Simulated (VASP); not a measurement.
# CdSiSb2 (P1) in VASP: notebook, part 2 of 2

VASP 6.6.1.

## (3) Single point, PBE

This run uses another cell than the first one, of 30.88 Å³/atom.

INCAR reads:

```
PREC = Accurate
ENCUT = 520
EDIFF = 1E-6
ISMEAR = -1
SIGMA = 0.19
LREAL = Auto
LASPH = T
NELM = 80
ALGO = Normal
ISIF = 2
LWAVE = F
LCHARG = T
GGA = PE
LELF = T
LVHAR = T
NBANDS = 66
```

KPOINTS reads:

```
regular mesh
0
Gamma
  2 2 2
```

POSCAR reads:

```
CdSiSb2
1.0
    8.7265740000      0.0000000000      0.0000000000
    0.0000000000      8.7265740000      0.0000000000
    0.0000000000      0.0000000000      6.4874200000
Cd Sb Si
4 8 4
Direct
    0.0005211667     -0.0054661772      0.0084523586
   -0.0035052702      0.4967846488      0.0012937346
    0.5095754646      0.0014901610      0.0066507179
    0.5051586109      0.4945213322     -0.0139957025
    0.0085237345      0.2568256454      0.2734281116
    0.2331784501     -0.0067514468      0.7491320124
    0.0029312764      0.7685557929      0.2698148108
    0.2445090135      0.4834698016      0.7109209825
    0.5071203201      0.2730286823      0.2812774570
    0.7521612720      0.0011374452      0.7438049332
    0.4803913884      0.7529085297      0.2666912270
    0.7596367142      0.4931742973      0.7159915652
    0.2693217292      0.2212713718      0.4925118152
    0.2634283511      0.8016943419      0.4684359884
    0.7425687332      0.2274527209      0.5299427199
    0.7416395025      0.7598605134      0.4560700556
```

Potentials or basis: VASP PAW PBE potentials, release 64 (Cd, Sb, Si).

Launch:

```
$ cat potpaw_PBE.64/Cd/POTCAR potpaw_PBE.64/Sb/POTCAR potpaw_PBE.64/Si/POTCAR > POTCAR
$ mpirun -np 1 vasp_std > vasp.out
```

OUTCAR:

```text
PREC = Accurate
   ENCUT = 520
   EDIFF = 1E-6
   ISMEAR = -1
   LREAL = Auto
   LASPH = T
   NELM = 80
   ISIF = 2
   GGA = PE

 ion  position               nearest neighbor table
   1  0.001  0.995  0.008-   7 2.60   6 2.64  10 2.77   5 2.86
   2  0.996  0.497  0.001-   5 2.74  12 2.77   8 2.87   7 2.94
   3  0.510  0.001  0.007-  10 2.72  11 2.76   6 2.93   9 2.96
   4  0.505  0.495  0.986-   9 2.72  12 2.83   8 2.89  11 2.91
   5  0.009  0.257  0.273-  13 2.70   2 2.74   1 2.86  15 2.87
   6  0.233  0.993  0.749-  14 2.49  13 2.61   1 2.64   3 2.93
[... 8 lines left out ...]
  15  0.743  0.227  0.530-  10 2.42  12 2.62   9 2.64   5 2.87
[... 747 lines left out ...]
  Total       10.6280462      5.5445180      7.3885464     -0.7497159     -4.6928181     -4.2429043
  in kB       34.4670765     17.9810404     23.9612804     -2.4313515    -15.2189515    -13.7598673
  external PRESSURE =      25.4697991 kB  Pullay stress =       0.0000000 kB

 VOLUME and BASIS-vectors are now :
 -----------------------------------------------------------------------------
  energy-cutoff  :      520.00
  volume of cell :      494.04
      direct lattice vectors                 reciprocal lattice vectors
     8.726574000  0.000000000  0.000000000     0.114592508  0.000000000  0.000000000
     0.000000000  8.726574000  0.000000000     0.000000000  0.114592508  0.000000000
     0.000000000  0.000000000  6.487420000     0.000000000  0.000000000  0.154144483

 POSITION                                       TOTAL-FORCE (eV/Angst)
 -----------------------------------------------------------------------------------
      0.00455      8.67887      0.05483        -0.681834      1.130620      0.041112
      8.69599      4.33523      0.00839         0.359484      0.470600      0.026393
      4.44685      0.01300      0.04315        -0.523894      0.578203      0.122771
      4.40830      4.31548      6.39662        -0.319639      0.454026     -0.595291
      0.07438      2.24121      1.77384        -0.272496     -0.624935      0.539264
      2.03485      8.66766      4.85993         1.506008      0.549868     -0.170374
[... 8 lines left out ...]
      6.48008      1.98488      3.43796         0.629277      1.606651     -1.540666
      6.47197      6.63098      2.95872         0.169017     -0.078200      1.373657
 -----------------------------------------------------------------------------------
    total drift:                               -0.013381      0.017633     -0.015472

  FREE ENERGIE OF THE ION-ELECTRON SYSTEM (eV)
  ---------------------------------------------------
  free  energy   TOTEN  =       -53.9224325064 eV

  energy  without entropy=      -53.2353892442  energy(sigma->0) =      -53.57891088
```

OSZICAR:

```text
N       E                     dE             d eps       ncg     rms          rms(c)
DAV:   1     0.624045452073E+03    0.62405E+03   -0.40992E+04  1056   0.132E+03
DAV:   2    -0.603576207045E+01   -0.63008E+03   -0.60825E+03  1144   0.279E+02
DAV:   3    -0.542401291959E+02   -0.48204E+02   -0.47228E+02  1246   0.793E+01
DAV:   4    -0.552416083591E+02   -0.10015E+01   -0.99442E+00  1240   0.999E+00
DAV:   5    -0.552613801084E+02   -0.19772E-01   -0.19758E-01  1304   0.153E+00    0.115E+01
DAV:   6    -0.540044579568E+02    0.12569E+01   -0.34717E+00  1200   0.125E+01    0.867E+00
DAV:   7    -0.539283658081E+02    0.76092E-01   -0.11142E+00  1248   0.365E+00    0.415E+00
DAV:   8    -0.539213015310E+02    0.70643E-02   -0.15082E-01  1190   0.249E+00    0.912E-01
DAV:   9    -0.539215912315E+02   -0.28970E-03   -0.21103E-02  1224   0.108E+00    0.277E-01
DAV:  10    -0.539221423864E+02   -0.55115E-03   -0.35294E-03  1208   0.259E-01    0.102E-01
DAV:  11    -0.539223406850E+02   -0.19830E-03   -0.10229E-03  1264   0.144E-01    0.414E-02
DAV:  12    -0.539223956777E+02   -0.54993E-04   -0.18477E-04  1184   0.612E-02    0.241E-02
DAV:  13    -0.539224321318E+02   -0.36454E-04   -0.69663E-05  1152   0.454E-02    0.955E-03
DAV:  14    -0.539224315443E+02    0.58756E-06   -0.13717E-05  1224   0.310E-02    0.722E-03
DAV:  15    -0.539224325064E+02   -0.96213E-06   -0.39754E-06  1000   0.643E-03
   1 F= -.53922433E+02 E0= -.53578911E+02  d E =-.687043E+00
```

Run time: 3.1 min. Hardware: 1 thread of Intel Xeon 6975P-C (Granite Rapids), shared host; peak memory 0.59 GiB.

What came out:

* Free energy: -53.9224 eV
* Pressure: 2.5 GPa
* Largest force: 2.896 eV/Å
* Band gap on the k mesh: zero (bands 52 and 53 overlap by 0.17 eV)

Forces in eV/Å, atoms in the order of the input:
```
Cd  -0.682  1.131  0.041
Cd   0.359  0.471  0.026
Cd  -0.524  0.578  0.123
Cd  -0.320  0.454 -0.595
Sb  -0.272 -0.625  0.539
Sb   1.506  0.550 -0.170
Sb   0.222 -1.310  0.265
Sb   0.248  0.407 -0.156
Sb   0.608 -1.128 -0.156
Sb  -0.097 -1.773 -0.015
Sb   1.788 -0.440 -1.541
Sb  -0.315  0.604 -0.166
Si  -1.135  0.821  0.556
Si  -2.185 -1.268  1.415
Si   0.629  1.607 -1.541
Si   0.169 -0.078  1.374
```

Stress tensor (GPa, compression positive):
```
 3.45 -0.24 -1.38
-0.24  1.80 -1.52
-1.38 -1.52  2.40
```

Levels at points of the mesh, in eV from the Fermi level:
```tsv
k point	band 49	band 50	band 51	band 52	band 53	band 54	band 55	band 56
(0.00, 0.00, 0.00)	-0.43	-0.34	-0.22	-0.04	0.24	0.41	0.44	0.50
(0.50, 0.00, 0.00)	-1.30	-1.03	-0.14	0.01	0.34	0.47	1.24	1.41
(0.00, 0.50, 0.00)	-1.36	-1.24	-0.21	-0.17	0.20	0.35	0.87	1.26
(0.50, 0.50, 0.00)	-1.32	-1.15	-0.93	-0.80	0.87	0.99	1.11	1.15
(0.00, 0.00, 0.50)	-0.74	-0.62	-0.45	-0.32	-0.16	-0.03	0.13	0.66
(0.50, 0.00, 0.50)	-1.32	-1.11	-0.46	-0.39	0.52	0.58	1.35	1.49
(0.00, 0.50, 0.50)	-1.37	-1.28	-0.59	-0.19	0.10	0.71	1.34	1.47
(0.50, 0.50, 0.50)	-1.06	-0.88	-0.64	-0.51	1.07	1.26	1.40	1.54
```

Caveat: the k points lie up to 0.48 Å⁻¹ apart; the atoms stand as in a frame of molecular dynamics; spin-orbit coupling is left out, which moves the levels of the heavy elements; forces of over 1 eV/Å act on the atoms, so gaps and moduli don't describe the material at rest.

## (4) Single point, PBE

This run uses another cell than the first one, of 31.23 Å³/atom.

INCAR reads:

```
SYSTEM = CdSiSb2
ALGO = Normal
EDIFF = 1E-6
ENCUT = 520
GGA = PE
ISIF = 2
ISMEAR = -1
LASPH = .TRUE.
LCHARG = .TRUE.
LELF = .TRUE.
LREAL = Auto
LVHAR = .TRUE.
LWAVE = .FALSE.
NBANDS = 66
NELM = 60
PREC = Accurate
SIGMA = 0.19
```

KPOINTS reads:

```
k-points
0
G
  2 2 2
  0 0 0
```

POSCAR reads:

```
CdSiSb2
1.0
    8.7601340000      0.0000000000      0.0000000000
    0.0000000000      8.7601340000      0.0000000000
    0.0000000000      0.0000000000      6.5123690000
Cd Sb Si
4 8 4
Direct
   -0.0000498851     -0.0071187267      0.0056503248
   -0.0071350507      0.4997168993      0.0005345213
    0.5088861654      0.0008197363      0.0109662091
    0.4958034889      0.4928260230     -0.0259630558
    0.0154200838      0.2576573600      0.2745401865
    0.2290702402     -0.0070626774      0.7595776591
    0.0075698614      0.7719409315      0.2700416699
    0.2403720080      0.4742386361      0.7017412558
    0.5107274615      0.2827433918      0.2837478957
    0.7503256229     -0.0030968704      0.7484965916
    0.4773183835      0.7560344397      0.2605113439
    0.7671962552      0.4918423622      0.7176164311
    0.2668728583      0.2236731767      0.5037206890
    0.2385883595      0.8126774088      0.4714086379
    0.7478141316      0.2384527451      0.5240696588
    0.7386436098      0.7733000431      0.4739527198
```

Potentials or basis: VASP PAW PBE potentials, release 64 (Cd, Sb, Si).

Launch:

```
$ cat potpaw_PBE.64/Cd/POTCAR potpaw_PBE.64/Sb/POTCAR potpaw_PBE.64/Si/POTCAR > POTCAR
$ mpirun -np 1 vasp_std > vasp.out
```

OUTCAR:

```text
SYSTEM = CdSiSb2
   EDIFF = 1E-6
   ENCUT = 520
   GGA = PE
   ISIF = 2
   ISMEAR = -1
   LASPH = .TRUE.
   LREAL = Auto
   NELM = 60
   PREC = Accurate

 ion  position               nearest neighbor table
   1  1.000  0.993  0.006-   6 2.57   7 2.59  10 2.75   5 2.91
   2  0.993  0.500  0.001-  12 2.70   5 2.78   8 2.92   7 2.96
   3  0.509  0.001  0.011-  11 2.70  10 2.72   6 2.95   9 3.04
   4  0.496  0.493  0.974-   9 2.73   8 2.86  12 2.91  11 2.97
   5  0.015  0.258  0.275-  13 2.68   2 2.78  15 2.86   1 2.91
   6  0.229  0.993  0.760-  14 2.45   1 2.57  13 2.64   3 2.95
[... 8 lines left out ...]
  15  0.748  0.238  0.524-  12 2.56  10 2.57   9 2.63   5 2.86
  16  0.739  0.773  0.474-  10 2.65  11 2.68   7 2.70  12 2.94

  LATTYP: Found a simple tetragonal cell.
 ALAT       =     8.7601340000
 C/A-ratio  =     0.7434097469

  Lattice vectors:

 A1 = (   8.7601340000,   0.0000000000,   0.0000000000)
 A2 = (   0.0000000000,   8.7601340000,   0.0000000000)
 A3 = (   0.0000000000,   0.0000000000,   6.5123690000)

Analysis of symmetry for initial positions (statically):
=====================================================================
 Subroutine PRICEL returns:
 Original cell was already a primitive cell.

 Routine SETGRP: Setting up the symmetry group for a
 simple tetragonal supercell.

 Subroutine GETGRP returns: Found  1 space group operations
 (whereof  1 operations were pure point group operations)
 out of a pool of 16 trial point group operations.

The static configuration has the point symmetry C_1 .

Analysis of symmetry for dynamics (positions and initial velocities):
=====================================================================
 Subroutine PRICEL returns:
 Original cell was already a primitive cell.

 Routine SETGRP: Setting up the symmetry group for a
 simple tetragonal supercell.
[... 138 lines left out ...]
  Fermi-wavevector in a.u.,A,eV,Ry     =   0.970136  1.833290 12.805301  0.941163
  Thomas-Fermi vector in A             =   2.100246
   LORBIT       =      0    0 simple, 1 ext, 2 COOP (PROOUT), +10 PAW based schemes
   GGA     = PE    functional components
   LHFCALC =     F    Hartree Fock is set to
   AEXX    =    0.0000 exact exchange contribution
   IVDW    =     0    specifies the selected vdW correction
   LEPSILON=     F    determine dielectric tensor
   LRPA    =     F    only Hartree local field effects (RPA)
 non-spin polarized calculation
  energy-cutoff  :      520.00
  volume of cell :      499.76
 maximum number of plane-waves:     13536
 NGX is ok and might be reduce to    70
   NGX = 33   NGY = 33   NGZ = 25

 number of electron     104.0000010 magnetization

 Free energy of the ion-electron system (eV)
  ---------------------------------------------------
  ext. energy  EPLUGINS =         0.00000000
  ---------------------------------------------------
  free energy    TOTEN  =       -53.97061579 eV

  energy without entropy =      -53.27868590  energy(sigma->0) =      -53.62465084

 E-fermi :   4.1077     XC(G=0):  -8.7342

 val. band max:        4.0934945308   @ k =   0.0000   0.0000   0.5000
 cond. band min:       4.2799027916   @ k =   0.0000   0.5000   0.5000
 fundamental gap:      0.1864082608
 Fermi energy:         4.1077345956

 k-point     1 :       0.0000    0.0000    0.0000
  band No.  band energies     occupation
      1      -7.4812      2.00000
      2      -6.7336      2.00000
      3      -6.5566      2.00000
      4      -6.0501      2.00000
      5      -5.9287      2.00000
      6      -5.7911      2.00000
[... 525 lines left out ...]
     63       7.0573      0.00000
     64       7.2479      0.00000
 [bands above 64 left out]

------------------------ aborting loop because EDIFF is reached ----------------------------------------

  FORCE on cell =-STRESS in cart. coord.  units (eV):
  Direction    XX          YY          ZZ          XY          YZ          ZX
  --------------------------------------------------------------------------------------
  -------------------------------------------------------------------------------------
  Total        6.9135862      5.3836752      6.7132327     -0.0247059     -2.7140624     -0.1598052
  in kB       22.1642716     17.2595288     21.5219583     -0.0792047     -8.7010148     -0.5123198
  external PRESSURE =      20.3152529 kB  Pullay stress =       0.0000000 kB

 VOLUME and BASIS-vectors are now :
 -----------------------------------------------------------------------------
  energy-cutoff  :      520.00
  volume of cell :      499.76
      direct lattice vectors                 reciprocal lattice vectors
     8.760134000  0.000000000  0.000000000     0.114153505  0.000000000  0.000000000
     0.000000000  8.760134000  0.000000000     0.000000000  0.114153505  0.000000000
     0.000000000  0.000000000  6.512369000     0.000000000  0.000000000  0.153553952

 POSITION                                       TOTAL-FORCE (eV/Angst)
 -----------------------------------------------------------------------------------
      8.75970      8.69777      0.03680        -1.091888      1.355740      0.353927
      8.69763      4.37759      0.00348         0.685415      0.280927      0.336736
      4.45791      0.00718      0.07142        -0.471328      0.840421      0.043442
      4.34331      4.31722      6.34329        -0.099121      0.476135     -0.608828
      0.13508      2.25711      1.78791        -0.449120     -0.583283      0.322426
      2.00669      8.69826      4.94665         1.969073      0.698521     -0.458093
[... 8 lines left out ...]
      6.55095      2.08888      3.41293         0.706333      0.156620     -0.870904
      6.47062      6.77421      3.08655         0.192301     -0.619385      0.452898
 -----------------------------------------------------------------------------------
    total drift:                                0.012683      0.012479     -0.006076

  FREE ENERGIE OF THE ION-ELECTRON SYSTEM (eV)
  ---------------------------------------------------
  free  energy   TOTEN  =       -53.9706157907 eV

  energy  without entropy=      -53.2786858969  energy(sigma->0) =      -53.62465084
```

OSZICAR:

```text
N       E                     dE             d eps       ncg     rms          rms(c)
DAV:   1     0.622761819519E+03    0.62276E+03   -0.40920E+04  1056   0.131E+03
DAV:   2    -0.773092465873E+01   -0.63049E+03   -0.60892E+03  1162   0.278E+02
DAV:   3    -0.543937036888E+02   -0.46663E+02   -0.45846E+02  1248   0.783E+01
DAV:   4    -0.553062237805E+02   -0.91252E+00   -0.90528E+00  1248   0.973E+00
DAV:   5    -0.553238824972E+02   -0.17659E-01   -0.17644E-01  1304   0.146E+00    0.114E+01
DAV:   6    -0.540498993097E+02    0.12740E+01   -0.34935E+00  1198   0.126E+01    0.862E+00
DAV:   7    -0.539770944078E+02    0.72805E-01   -0.11436E+00  1240   0.366E+00    0.409E+00
DAV:   8    -0.539697741344E+02    0.73203E-02   -0.16500E-01  1224   0.262E+00    0.928E-01
DAV:   9    -0.539699344397E+02   -0.16031E-03   -0.28078E-02  1248   0.125E+00    0.245E-01
DAV:  10    -0.539703159691E+02   -0.38153E-03   -0.39732E-03  1216   0.315E-01    0.991E-02
DAV:  11    -0.539705234154E+02   -0.20745E-03   -0.13845E-03  1304   0.170E-01    0.414E-02
DAV:  12    -0.539705802470E+02   -0.56832E-04   -0.24158E-04  1184   0.716E-02    0.261E-02
DAV:  13    -0.539706181053E+02   -0.37858E-04   -0.68657E-05  1192   0.462E-02    0.120E-02
DAV:  14    -0.539706150115E+02    0.30939E-05   -0.21642E-05  1208   0.383E-02    0.716E-03
DAV:  15    -0.539706161485E+02   -0.11370E-05   -0.70096E-06  1136   0.915E-03    0.232E-03
DAV:  16    -0.539706157907E+02    0.35777E-06   -0.94296E-07   672   0.737E-03
   1 F= -.53970616E+02 E0= -.53624651E+02  d E =-.691930E+00
```

Wall time 3.2 min (1 thread of Intel Xeon 6975P-C (Granite Rapids), shared host); peak memory 0.6 GiB.

Results:

```yaml
Free_energy: -53.9706 eV
Pressure: 2.0 GPa
Largest_force: 2.139 eV/Å
Band_gap_on_the_k_mesh: zero (bands 52 and 53 overlap by 0.09 eV)
```

Forces on the atoms (eV/Å):
```
Cd  -1.092  1.356  0.354
Cd   0.685  0.281  0.337
Cd  -0.471  0.840  0.043
Cd  -0.099  0.476 -0.609
Sb  -0.449 -0.583  0.322
Sb   1.969  0.699 -0.458
Sb  -1.317 -1.496  0.013
Sb   0.099  1.013  0.297
Sb   0.123 -1.268  0.112
Sb  -0.190 -0.263 -0.510
Sb   0.453 -0.390  0.130
Sb  -0.833  1.040 -0.102
Si  -0.549  0.227 -0.045
Si   0.773 -1.468  0.534
Si   0.706  0.157 -0.871
Si   0.192 -0.619  0.453
```

Stress tensor (GPa, compression positive):
```
 2.22 -0.01 -0.05
-0.01  1.73 -0.87
-0.05 -0.87  2.15
```

Caveat: the k points lie up to 0.48 Å⁻¹ apart; the atoms stand as in a frame of molecular dynamics; spin-orbit coupling is left out, which moves the levels of the heavy elements; forces of over 1 eV/Å act on the atoms, so gaps and moduli don't describe the material at rest.

## (5) The runs side by side

| cell | gap on the mesh (eV) | pressure (GPa) | largest force (eV/Å) |
| --- | --- | --- | --- |
| a = 8.698, b = 8.698, c = 6.466 Å, 16 atoms, atomic positions A | none | 2.5 | 3.15 |
| a = 8.727, b = 8.727, c = 6.487 Å, 16 atoms, atomic positions B | none | 2.5 | 2.90 |
| a = 8.760, b = 8.760, c = 6.512 Å, 16 atoms, atomic positions C | none | 2.0 | 2.14 |

Alike in all rows: task single point; level PBE; potentials or basis VASP PAW PBE potentials, release 64 (Cd, Sb, Si); no spin polarisation; k mesh 2 × 2 × 2; cutoff (eV) 520; smearing fermi-dirac 0.19 eV.

Caveats: all runs use coarse meshes; the atoms stand as in a frame of molecular dynamics; spin-orbit coupling is left out, which moves the levels of the heavy elements; forces of over 1 eV/Å act on the atoms, so gaps and moduli don't describe the material at rest.

Absolute energies hang on the potentials; compare differences alone.
